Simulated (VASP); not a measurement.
# Cs3BPb4Br12 (a cell with a defect) in VASP: relaxation of the atoms with PBEsol

Aim: the relaxation of the atoms of Cs3BPb4Br12 (a cell with a defect) with PBEsol.

Everything below comes from runs of VASP 6.6.1. Logs are shortened: lines on timing, memory, paths and dates and some standing lists are left out, and cuts for length are marked.

## (1) The cell of the first run

The cell holds a defect, 40 atoms: a = 11.763 Å, b = 11.763 Å, c = 11.763 Å, α = 90.00°, β = 90.00°, γ = 90.00°.

## (2) Relaxation of the atoms, PBEsol

The input, INCAR:

```
SYSTEM = Cs3BPb4Br12
PREC     = Accurate       ! precision mode
ENCUT    = 450            ! plane-wave cutoff, eV
EDIFF    = 1E-7           ! SCF threshold, eV
ISMEAR   = -1             ! smearing method
SIGMA    = 0.05           ! smearing width, eV
LREAL    = Auto         
LASPH    = .TRUE.         ! aspherical terms in the spheres
NELM     = 120            ! most SCF steps
ALGO     = Normal         ! electronic algorithm
ISIF     = 2              ! what is computed and relaxed
LWAVE    = .FALSE.        ! write WAVECAR
LCHARG   = .FALSE.        ! write CHGCAR
GGA      = PS             ! functional
IBRION   = 2              ! ionic algorithm
NSW      = 100            ! ionic steps
EDIFFG   = -0.03          ! ionic threshold
ISYM     = -1           
GGA_COMPAT= .FALSE.      
NELMIN   = 4            
KPAR     = 1
```

The input, KPOINTS:

```
explicit points
1
Reciprocal
  0.25000000   0.25000000   0.25000000 1
```

The input, POSCAR:

```
Cs3BPb4Br12
1.0
   11.7633300000      0.0000000000      0.0000000000
    0.0000000000     11.7633300000      0.0000000000
    0.0000000000      0.0000000000     11.7633300000
B Cs Pb Br
2 6 8 24
Direct
    0.9987600000      0.9996300000      0.0007220000
    0.5008960000      0.5024900000      0.5009420000
    0.9996680000      0.9971890000      0.4984970000
    0.0011380000      0.5003720000      0.0031040000
    0.0009120000      0.4974590000      0.5005230000
    0.5006540000      0.0005380000      0.0007450000
    0.5000110000      0.0017840000      0.5004260000
    0.5016540000      0.5016650000      0.9988970000
    0.2522530000      0.2505520000      0.2530160000
    0.2510920000      0.2490410000      0.7517110000
    0.2512160000      0.7484710000      0.2500650000
    0.2528400000      0.7504940000      0.7504800000
    0.7500230000      0.2481910000      0.2462130000
    0.7499440000      0.2496300000      0.7495930000
    0.7498500000      0.7508380000      0.2514320000
    0.7483650000      0.7520000000      0.7516710000
    0.2508320000      0.2503760000      0.0014380000
    0.2487170000      0.2522990000      0.5019230000
    0.2467660000      0.7509230000      0.9990950000
    0.2506820000      0.7495400000      0.4980090000
    0.7501590000      0.2514090000      0.0027320000
    0.7509190000      0.2517000000      0.4996030000
    0.7484510000      0.7499290000      0.0006800000
    0.7493670000      0.7483980000      0.4998550000
    0.0005030000      0.2472410000      0.2509930000
    0.9992400000      0.2465810000      0.7482060000
    0.0014710000      0.7509360000      0.2459950000
    0.0008960000      0.7476640000      0.7510080000
    0.5020700000      0.2480630000      0.2492720000
    0.5000440000      0.2489300000      0.7476300000
    0.5013340000      0.7485570000      0.2516820000
    0.5007070000      0.7503280000      0.7473160000
    0.2518100000      0.9986610000      0.2501860000
    0.2475540000      0.0010870000      0.7511380000
    0.2489910000      0.5013830000      0.2494990000
    0.2509580000      0.5019020000      0.7504070000
    0.7505240000      0.0002500000      0.2499720000
    0.7519570000      0.9972460000      0.7506730000
    0.7490290000      0.5002740000      0.2476710000
    0.7505290000      0.4983240000      0.7509830000
```

Potentials or basis: VASP PAW PBE potentials, release 64 (B, Cs_sv, Pb_d, Br).

Launch:

```sh
cat potpaw_PBE.64/B/POTCAR potpaw_PBE.64/Cs_sv/POTCAR potpaw_PBE.64/Pb_d/POTCAR potpaw_PBE.64/Br/POTCAR > POTCAR
mpirun -np 4 vasp_std > vasp.out
```

OUTCAR:

```text
SYSTEM = Cs3BPb4Br12
   PREC = Accurate
   ENCUT = 450
   EDIFF = 1E-7
   ISMEAR = -1
   LREAL = Auto
   LASPH = .TRUE.
   NELM = 120
   ISIF = 2
   GGA = PS
   IBRION = 2
   NSW = 100
   EDIFFG = -0.03
   ISYM = -1
   NELMIN = 4

 ion  position               nearest neighbor table
   1  0.999  1.000  0.001-
   2  0.501  0.502  0.501-
   3  1.000  0.997  0.498-
   4  0.001  0.500  0.003-
   5  0.001  0.497  0.501-
   6  0.501  0.001  0.001-
   7  0.500  0.002  0.500-
   8  0.502  0.502  0.999-
   9  0.252  0.251  0.253-  18 2.93  29 2.94  35 2.95  17 2.96  25 2.96  33 2.96
  10  0.251  0.249  0.752-  34 2.92  30 2.93  17 2.94  18 2.94  26 2.96  36 2.97
  11  0.251  0.748  0.250-  35 2.91  20 2.92  27 2.94  31 2.94  33 2.94  19 2.95
  12  0.253  0.750  0.750-  32 2.92  36 2.92  19 2.93  34 2.95  28 2.96  20 2.97
  13  0.750  0.248  0.246-  21 2.86  37 2.92  29 2.92  25 2.95  39 2.97  22 2.98
  14  0.750  0.250  0.750-  40 2.93  26 2.93  30 2.94  22 2.94  38 2.97  21 2.98
  15  0.750  0.751  0.251-  24 2.92  31 2.92  37 2.93  39 2.95  23 2.95  27 2.96
  16  0.748  0.752  0.752-  38 2.89  32 2.91  23 2.93  24 2.96  28 2.97  40 2.98
  17  0.251  0.250  0.001-  10 2.94   9 2.96
  18  0.249  0.252  0.502-   9 2.93  10 2.94
  19  0.247  0.751  0.999-  12 2.93  11 2.95
  20  0.251  0.750  0.498-  11 2.92  12 2.97
  21  0.750  0.251  0.003-  13 2.86  14 2.98
  22  0.751  0.252  0.500-  14 2.94  13 2.98
[... 16 lines left out ...]
  39  0.749  0.500  0.248-  15 2.95  13 2.97
  40  0.751  0.498  0.751-  14 2.93  16 2.98

IMPORTANT INFORMATION: All symmetrisations will be switched off!
NOSYMM: (Re-)initialisation of all symmetry stuff for point group C_1.

----------------------------------------------------------------------------------------

                                     Primitive cell

  volume of cell :    1627.7618

  direct lattice vectors                    reciprocal lattice vectors
    11.763330000  0.000000000  0.000000000     0.085009942  0.000000000  0.000000000
     0.000000000 11.763330000  0.000000000     0.000000000  0.085009942  0.000000000
     0.000000000  0.000000000 11.763330000     0.000000000  0.000000000  0.085009942

  length of vectors
    11.763330000 11.763330000 11.763330000     0.085009942  0.085009942  0.085009942

  position of ions in fractional coordinates (direct lattice)
     0.998760000  0.999630000  0.000722000
     0.500896000  0.502490000  0.500942000
     0.999668000  0.997189000  0.498497000
     0.001138000  0.500372000  0.003104000
     0.000912000  0.497459000  0.500523000
     0.500654000  0.000538000  0.000745000
[... 32 lines left out ...]
     0.749029000  0.500274000  0.247671000
     0.750529000  0.498324000  0.750983000

  ion indices of the primitive-cell ions
   primitive index   ion index
                 1           1
                 2           2
                 3           3
                 4           4
                 5           5
                 6           6
[... 32 lines left out ...]
                39          39
                40          40

----------------------------------------------------------------------------------------

 KPOINTS: explicit points

Read explicit list of k-points.

 Found      1 k-points:

 Following reciprocal coordinates:
            Coordinates               Weight
  0.250000  0.250000  0.250000      1.000000
   k-points           NKPTS =      1   k-points in BZ     NKDIM =      1   number of bands    NBANDS=    204
   number of dos      NEDOS =    301   number of ions     NIONS =     40
   total plane-waves  NPLWV = 592704
   dimension x,y,z NGX =    84 NGY =   84 NGZ =   84
   dimension x,y,z NGXF=   168 NGYF=  168 NGZF=  168
   ions per type =               2   6   8  24
   NGX,Y,Z   is equivalent  to a cutoff of  11.87, 11.87, 11.87 a.u.
   NGXF,Y,Z  is equivalent  to a cutoff of  23.74, 23.74, 23.74 a.u.
 SYSTEM =  Cs3BPb4Br12
   PREC   = accura    normal or accurate (medium, high low for compatibility)
   ISTART =      0    job   : 0-new  1-cont  2-samecut
   ICHARG =      2    charge: 1-file 2-atom 10-const
   ISPIN  =      1    spin polarized calculation?
   LNONCOLLINEAR =      F non collinear calculations
   LSORBIT =      F    spin-orbit coupling
   LASPH  =      T    aspherical Exc in radial PAW
   ENCUT  =  450.0 eV  33.07 Ry    5.75 a.u.  20.35 20.35 20.35*2*pi/ulx,y,z
   NELM   =    120;   NELMIN=  4; NELMDL= -5     # of ELM steps
   EDIFF  = 0.1E-06   stopping-criterion for ELM
   LREAL  =      T    real-space projection
   EDIFFG = -.3E-01   stopping-criterion for IOM
   NSW    =    100    number of steps for IOM
   IBRION =      2    ionic relax: 0-MD 1-quasi-New 2-CG
   NFREE  =      1    steps in history (QN), initial steepest desc. (CG)
   ISIF   =      2    stress and relaxation
   ISYM   =     -1    0-nonsym 1-usesym 2-fastsym
   POTIM  = 0.5000    time-step for ionic-motion
   TEBEG  =    0.0;   TEEND  =   0.0 temperature during run
   PSTRESS=    0.0 pullay stress
   NELECT =     340.0000    total number of electrons
   NUPDOWN=      -1.0000    fix difference up-down
   EMIN   =  10.00;   EMAX   =-10.00  energy-range for DOS
   EFERMI =   0.00;   METHOD = LEGACY
   ISMEAR =    -1;   SIGMA  =   0.05  broadening in eV -4-tet -1-fermi 0-gaus
   EFERMI_NEDOS =   21; number of points for ismear=-14 and -15
   IALGO  =     38    algorithm
   IMIX   =      4    mixing-type and parameters
     AMIX     =   0.40;   BMIX     =  1.00
     AMIX_MAG =   1.60;   BMIX_MAG =  1.00
  volume/ion in A,a.u.               =      40.69       274.62
  Fermi-wavevector in a.u.,A,eV,Ry     =   0.971339  1.835565 12.837091  0.943500
  Thomas-Fermi vector in A             =   2.101548
   LORBIT       =      0    0 simple, 1 ext, 2 COOP (PROOUT), +10 PAW based schemes
   GGA     = PS    functional components
   LHFCALC =     F    Hartree Fock is set to
   AEXX    =    0.0000 exact exchange contribution
   IVDW    =     0    specifies the selected vdW correction
   LEPSILON=     F    determine dielectric tensor
   LRPA    =     F    only Hartree local field effects (RPA)
 conjugate gradient relaxation of ions
 non-spin polarized calculation
  energy-cutoff  :      450.00
  volume of cell :     1627.76
 maximum number of plane-waves:     35294
 NGX is ok and might be reduce to    84
   NGX = 41   NGY = 41   NGZ = 41

--------------------------------------- Ionic step        1  -------------------------------------------

 number of electron     340.0000004 magnetization

 Free energy of the ion-electron system (eV)
  ---------------------------------------------------
  ext. energy  EPLUGINS =         0.00000000
  ---------------------------------------------------
  free energy    TOTEN  =      -127.67665513 eV

  energy without entropy =     -127.62619672  energy(sigma->0) =     -127.65142593

------------------------ aborting loop because EDIFF is reached ----------------------------------------

  FORCE on cell =-STRESS in cart. coord.  units (eV):
  Direction    XX          YY          ZZ          XY          YZ          ZX
  --------------------------------------------------------------------------------------
  -------------------------------------------------------------------------------------
  Total       -4.9300781     -4.9352395     -4.8907354     -0.1601203     -0.1383422     -0.1472672
  in kB       -4.8525894     -4.8576697     -4.8138650     -0.1576036     -0.1361678     -0.1449525
  external PRESSURE =      -4.8413747 kB  Pullay stress =       0.0000000 kB
[... 203 lines left out ...]
  FREE ENERGIE OF THE ION-ELECTRON SYSTEM (eV)
  ---------------------------------------------------
  free  energy   TOTEN  =      -127.7078890445 eV

  energy  without entropy=     -127.6595207512  energy(sigma->0) =     -127.68370490

[... ionic steps 4 to 79 ...]

--------------------------------------- Ionic step       80  -------------------------------------------

 number of electron     339.9999993 magnetization

------------------------ aborting loop because EDIFF is reached ----------------------------------------

  FORCE on cell =-STRESS in cart. coord.  units (eV):
  Direction    XX          YY          ZZ          XY          YZ          ZX
  --------------------------------------------------------------------------------------
  -------------------------------------------------------------------------------------
  Total       -4.0273635     -4.4217370     -3.5724307      0.8679098     -0.1037361      0.0921177
  in kB       -3.9640632     -4.3522381     -3.5162808      0.8542684     -0.1021057      0.0906698
  external PRESSURE =      -3.9441940 kB  Pullay stress =       0.0000000 kB
[... 133 lines left out ...]
  energy  without entropy=     -132.7398360830  energy(sigma->0) =     -132.73983609

--------------------------------------- Ionic step       82  -------------------------------------------

 number of electron     339.9999996 magnetization

 Free energy of the ion-electron system (eV)
  ---------------------------------------------------
  ext. energy  EPLUGINS =         0.00000000
  ---------------------------------------------------
  free energy    TOTEN  =      -132.74392681 eV

  energy without entropy =     -132.74392679  energy(sigma->0) =     -132.74392680

 E-fermi :   1.6026     XC(G=0):  -7.5353

 val. band max:        0.6241324705   @ k =   0.2500   0.2500   0.2500
 cond. band min:       2.5788302002   @ k =   0.2500   0.2500   0.2500
 fundamental gap:      1.9546977297
 Fermi energy:         1.6026017530

 k-point     1 :       0.2500    0.2500    0.2500
  band No.  band energies     occupation
      1     -20.3947      2.00000
      2     -20.3935      2.00000
      3     -20.3530      2.00000
      4     -20.3310      2.00000
      5     -20.3014      2.00000
      6     -20.2568      2.00000
[... 174 lines left out ...]
    181       3.3969      0.00000
    182       3.4472      0.00000
 [bands above 182 left out]

------------------------ aborting loop because EDIFF is reached ----------------------------------------

  FORCE on cell =-STRESS in cart. coord.  units (eV):
  Direction    XX          YY          ZZ          XY          YZ          ZX
  --------------------------------------------------------------------------------------
  -------------------------------------------------------------------------------------
  Total       -4.1767396     -4.6330309     -3.5475525      0.8200736     -0.0829679      0.1400006
  in kB       -4.1110915     -4.5602110     -3.4917936      0.8071841     -0.0816638      0.1378001
  external PRESSURE =      -4.0543654 kB  Pullay stress =       0.0000000 kB
[... 55 lines left out ...]
  FREE ENERGIE OF THE ION-ELECTRON SYSTEM (eV)
  ---------------------------------------------------
  free  energy   TOTEN  =      -132.7439268098 eV

  energy  without entropy=     -132.7439267946  energy(sigma->0) =     -132.74392680

 reached required accuracy - stopping structural energy minimisation
```

Run time: 2.3 h. Hardware: 4 MPI ranks of Intel Xeon Platinum 8488C (Sapphire Rapids), shared host; peak memory 0.56 GiB.

Results:

```yaml
Free_energy: -132.7439 eV
Energy_gained_by_relaxing: 126.7 meV/atom
Ionic_steps: 82
Pressure_after_relaxing: -0.4 GPa
Largest_force_after_relaxing: 0.029 eV/Å
Band_gap_on_the_k_mesh: 1.95 eV
```

Forces on the atoms (eV/Å):
```
B    0.003  0.029  0.002
B   -0.018  0.008 -0.014
Cs   0.000 -0.001 -0.014
Cs  -0.010 -0.025  0.010
Cs  -0.005 -0.001 -0.019
Cs  -0.001  0.009  0.007
Cs   0.004 -0.008 -0.017
Cs  -0.003  0.015  0.005
Pb   0.001 -0.010 -0.002
Pb   0.000  0.005  0.012
Pb   0.009  0.000  0.003
Pb   0.005  0.005 -0.003
Pb   0.002 -0.003 -0.018
Pb  -0.004  0.010 -0.001
Pb  -0.016 -0.010 -0.012
Pb   0.007 -0.004  0.010
Br   0.016  0.007  0.002
Br  -0.014 -0.008  0.009
Br   0.008 -0.001  0.002
Br   0.008 -0.001 -0.005
Br  -0.004 -0.009  0.006
Br   0.007  0.015  0.009
Br  -0.004  0.016 -0.009
Br  -0.001  0.004 -0.005
Br  -0.006 -0.012  0.021
Br   0.005  0.008 -0.010
Br   0.003  0.003  0.011
Br   0.020  0.010 -0.010
Br  -0.004  0.000  0.012
Br   0.000 -0.005  0.009
Br  -0.007 -0.010  0.004
Br   0.009 -0.010 -0.016
Br  -0.007 -0.012  0.001
Br   0.020  0.009  0.015
Br   0.003 -0.005  0.004
Br  -0.010 -0.003  0.002
Br  -0.001  0.003  0.004
Br  -0.008 -0.009 -0.013
Br  -0.018 -0.003 -0.005
Br   0.011 -0.008  0.013
```

The path:
```tsv
step	energy change (eV)	largest force (eV/Å)	pressure (GPa)
1	0.0000	0.2657	-0.48
4	-0.0315	0.0637	-0.50
7	-0.0368	0.1698	-0.49
10	-0.0486	0.1446	-0.50
13	-0.1500	0.6431	-0.50
16	-0.2548	1.0868	-0.47
19	-0.2586	1.1097	-0.46
22	-0.2706	1.1131	-0.45
25	-0.3112	1.0730	-0.44
28	-0.6176	0.7017	-0.44
31	-0.6712	0.7292	-0.40
34	-1.3651	0.9565	-0.46
37	-2.4756	1.4162	-0.29
40	-3.5173	1.0345	0.04
43	-4.1561	1.1422	0.12
46	-4.4047	0.3319	-0.08
49	-4.6529	0.3680	0.01
52	-4.7841	0.2083	-0.12
55	-4.8380	0.1797	-0.13
58	-4.8908	0.0873	-0.14
61	-4.9186	0.1178	-0.15
64	-4.9552	0.0802	-0.18
67	-4.9754	0.1259	-0.18
70	-5.0024	0.0668	-0.25
73	-5.0252	0.0874	-0.30
76	-5.0444	0.0589	-0.35
79	-5.0556	0.0710	-0.38
82	-5.0673	0.0292	-0.41
```

Final structure:
```
B Cs Pb Br
1.0
    11.76333    0.00000    0.00000
     0.00000   11.76333    0.00000
     0.00000    0.00000   11.76333
B Cs Pb Br
2 6 8 24
Direct
  0.86343 0.94111 0.11250
  0.59178 0.59147 0.61106
  0.02460 0.02753 0.49202
  0.01914 0.45198 0.98074
  0.02233 0.47517 0.48318
  0.48263 0.01155 0.01733
  0.49925 0.04986 0.50238
  0.46942 0.48140 0.00148
  0.25611 0.25108 0.24253
  0.25356 0.24106 0.74224
  0.24311 0.75331 0.23658
  0.25005 0.73997 0.73461
  0.75893 0.25612 0.23722
  0.74992 0.25323 0.73805
  0.73054 0.72929 0.27621
  0.77256 0.76960 0.77184
  0.25123 0.23445 0.99321
  0.25839 0.25946 0.49260
  0.29573 0.75892 0.98250
  0.18373 0.74096 0.48218
  0.75658 0.27342 0.98618
  0.75181 0.25131 0.48622
  0.73357 0.78957 0.02733
  0.76531 0.69659 0.52842
  0.00706 0.23119 0.25427
  0.00123 0.27422 0.72218
  0.96775 0.82221 0.22575
  0.00684 0.69613 0.77847
  0.50784 0.26094 0.22219
  0.50342 0.21095 0.76616
  0.48400 0.71256 0.25690
  0.51889 0.75138 0.70759
  0.29117 0.00035 0.26951
  0.24937 0.98994 0.70495
  0.21310 0.50299 0.21516
  0.26675 0.49074 0.76662
  0.72591 0.99251 0.25687
  0.77576 0.00600 0.70212
  0.81577 0.50336 0.23148
  0.69424 0.51841 0.76517
```

Caveat: the PAW data sets were made with another functional, which shifts forces and pressure a little; spin-orbit coupling is left out, which moves the levels of the heavy elements.
